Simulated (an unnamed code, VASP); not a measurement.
# Te2Mo in VASP and in the unnamed code

Contents of INCAR:

```
PREC = Accurate
ENCUT = 400
EDIFF = 1E-6
ISMEAR = 0
SIGMA = 0.04
LREAL = False
LASPH = True
NELM = 120
ALGO = Normal
ISIF = 2
LWAVE = False
LCHARG = False
LDIPOL = True
IDIPOL = 3
DIPOL = 0.5 0.5 0.373
GGA = PS
NBANDS = 20
GGA_COMPAT = False
NELMDL = -8
```

File KPOINTS:

```
Automatic mesh
0
Gamma
  12 12 1
```

Contents of POSCAR:

```
Te2Mo
1.0
    3.4345209457      0.0000000000      0.0000000000
   -1.7172604729      2.9743823888      0.0000000000
    0.0000000000      0.0000000000     25.1600000000
Te Mo
2 1
Direct
    0.6666666667      0.3333333333      0.3009446372
    0.6666666667      0.3333333333      0.4459293741
    0.3333333333      0.6666666667      0.3733135803
```

Input for the unnamed code:

```yaml
crystal:
  lattice:
    - [3.4345209457, 0.0, 0.0]
    - [-1.7172604729, 2.9743823888, 0.0]
    - [0.0, 0.0, 25.16]
  atoms:
    - { symbol: Te, position: [0.6666666667, 0.3333333333, 0.3009446372] }
    - { symbol: Mo, position: [0.3333333333, 0.6666666667, 0.3733135803] }
    - { symbol: Te, position: [0.6666666667, 0.3333333333, 0.4459293741] }
basis:
  ecutwfc: 420
kpoints:
  mp_grid: { grid: [12, 12, 1] }
hamiltonian:
  xc: pbesol
  pseudopotentials: { kind: paw, paw: { folder: soft_1 } }
scf:
  occupations: { method: gaussian, width: 0.04 }
  n_extra_bands: 7
  max_iter: 160
output:
  forces: true
  eigenvalues: true
  write_density: true
  write_potential: true
  elf: true
  volumetric_format: npy
efield:
  axis: 3
  dipole_correction: true
```

Alike in both runs: task single point; functional PBEsol; k mesh 12 × 12 × 1; occupations gaussian, width 0.04 eV; no spin polarisation.

|  | VASP | unnamed code |
| --- | --- | --- |
| version | VASP 6.6.1 | unnamed code |
| potentials or method | VASP PAW PBE potentials, release 64 (Te, Mo_sv), cutoff 400 eV | scalar-relativistic, plane waves, PAW |
| valence electrons in the cell | 26 | 46 |

```tsv
	VASP	unnamed code	unnamed code less VASP
gap on the k mesh at the Fermi level (eV)	1.25	1.25	-0.004
least direct gap on the mesh (eV)	1.35	1.35	0.000
rms of the force components (eV/Å)	0.040	0.031	-0.0086
```

VASP's potentials were made for PBE, not for PBEsol, and the unnamed code warns of the same on its side. VASP's potentials hold 26 valence electrons a cell and the unnamed code's 46, so a difference there can come from the potentials and not from the codes. The unnamed code's warnings: xc potential rough in thin density.

Spin-orbit coupling is off throughout.

Cost of the runs:

|  | VASP | unnamed code |
| --- | --- | --- |
| wall time | not given | 11 s |
| run on | 1 core | 2 threads |
| processor | AMD EPYC 7R43 (Zen 3) | Arm Neoverse V2 |
| launch command | `mpirun -np 1 vasp_std > vasp.out` | `dft run input.yaml --threads 2 --pin off --max-ram 5120MiB --backend cpu --events-out ev --progress --plain --runs-dir out` |

Each time is that of a single run on a host shared with other jobs, which can slow it. A run may also have computed things that aren't shown. The unnamed code was a development build.
